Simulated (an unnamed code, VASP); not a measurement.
# TiSi in VASP and in the unnamed code

The input INCAR:

```
ALGO = Normal ; EDIFF = 1E-7
ENCUT = 520 ; GGA = PS
ISIF = 2 ; ISMEAR = 0
LASPH = True ; LCHARG = False
LREAL = False ; LWAVE = False
NBANDS = 42 ; NELM = 80
PREC = Accurate ; SIGMA = 0.15
```

The input KPOINTS:

```
k-points
0
Gamma
  12 6 10
```

Contents of POSCAR:

```
TiSi
1.0
    3.8888550263      0.0000000000      0.0000000000
    0.0000000000      8.1848502286      0.0000000000
    0.0000000000      0.0000000000      4.4743300514
Ti Si
4 4
Direct
    0.0000000000      0.5000000000      0.0507500000
    0.5000000000      0.5000000000      0.5507500000
    0.5000000000      0.0000000000      0.5507500000
    0.0000000000      0.0000000000      0.0507500000
    0.0000000000      0.7500000000      0.5507500000
    0.0000000000      0.2500000000      0.5507500000
    0.5000000000      0.2500000000      0.0507500000
    0.5000000000      0.7500000000      0.0507500000
```

Input for the unnamed code:

```yaml
crystal:
  lattice:
    - [3.8888550263, 0.0, 0.0]
    - [0.0, 8.1848502286, 0.0]
    - [0.0, 0.0, 4.4743300514]
  atoms:
    - { symbol: Ti, position: [0.0, 0.5, 0.05075] }
    - { symbol: Ti, position: [0.5, 0.5, 0.55075] }
    - { symbol: Ti, position: [0.5, 0.0, 0.55075] }
    - { symbol: Ti, position: [0.0, 0.0, 0.05075] }
    - { symbol: Si, position: [0.0, 0.75, 0.55075] }
    - { symbol: Si, position: [0.0, 0.25, 0.55075] }
    - { symbol: Si, position: [0.5, 0.25, 0.05075] }
    - { symbol: Si, position: [0.5, 0.75, 0.05075] }
basis:
  ecutwfc: 420
kpoints:
  mp_grid: { grid: [12, 6, 10] }
hamiltonian:
  xc: pbesol
scf:
  occupations: { method: gaussian, width: 0.15 }
output:
  forces: true
  stress: true
  eigenvalues: true
```

Change from the starting cell: strain +0.080 along x and y, +0.080 along z, atoms carried along.

Alike in both runs: task single point; functional PBEsol; k mesh 12 × 6 × 10; occupations gaussian, width 0.15 eV; no spin polarisation.

|  | VASP | unnamed code |
| --- | --- | --- |
| version | VASP 6.6.1 | unnamed code |
| potentials or method | VASP PAW PBE potentials, release 64 (Ti_sv, Si) | scalar-relativistic, plane waves, PAW |
| plane-wave cutoff (eV) | 520 | 420 |
| valence electrons in the cell | 64 | 64 |

The unnamed code gave:

- gap on the k mesh at the Fermi level (eV): none
- pressure (GPa): -21.0
- traceless stress, the component that is largest in VASP (GPa): 3.30

**Question.** Which values does VASP return?

**Answer.** gap on the k mesh at the Fermi level (eV): none; pressure (GPa): -20.9; traceless stress, the component that is largest in VASP (GPa): 3.25.

VASP's potentials were made for PBE, not for PBEsol. A gap of «none» marks a metal or a gap that the smearing closes.

Cost of the runs:

|  | VASP | unnamed code |
| --- | --- | --- |
| wall time | not given | 22 s |
| run on | 1 core | 2 threads |
| processor | Intel Xeon 6975P-C (Granite Rapids) | Arm Neoverse V2 |
| launch command | `mpirun -np 1 vasp_std > vasp.out` | `dft run input.yaml --threads 2 --pin off --max-ram 5120MiB --backend cpu --events-out ev --progress --plain --runs-dir out` |

Each run was timed once on a shared host, so it is rough. A time includes anything else that the run computed. The unnamed code was a development build. These times show the scale of the cost.
